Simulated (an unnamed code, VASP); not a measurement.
## KI: VASP beside the unnamed code

```
K I
1.0
     4.46284    0.00000    0.00000
     0.00000    4.46284    0.00000
     0.00000    0.00000    4.63449
K I
1 1
Direct
  0.00000 0.00000 0.00000
  0.50000 0.50000 0.50000
```

Change from the starting cell: strain +0.040 along x and y, +0.080 along z, atoms carried along.

Alike in both runs: task single point; functional PBEsol; k mesh 6 × 6 × 6; occupations gaussian, width 0.05 eV; no spin polarisation.

|  | VASP | unnamed code |
| --- | --- | --- |
| version | VASP 6.6.1 | unnamed code |
| potentials or method | VASP PAW PBE potentials, release 64 (K_sv, I) | scalar-relativistic, plane waves, PAW |
| plane-wave cutoff (eV) | 520 | 420 |
| valence electrons in the cell | 16 | 26 |

|  | VASP | unnamed code | unnamed code less VASP |
| --- | --- | --- | --- |
| gap on the k mesh at the Fermi level (eV) | 2.80 | 2.81 | +0.003 |
| least direct gap on the mesh (eV) | 3.08 | 3.08 | +0.002 |
| pressure (GPa) | -1.8 | -1.8 | -0.02 |
| traceless stress, the component that is largest in VASP (GPa) | -0.56 | -0.56 | 0.000 |

VASP's potentials were made for PBE, not for PBEsol. With one functional, cell and mesh, what is left measures potentials, basis and numerics. VASP's potentials hold 16 valence electrons a cell and the unnamed code's 26, so a difference there can come from the potentials and not from the codes.

Neither program's run includes spin-orbit coupling.
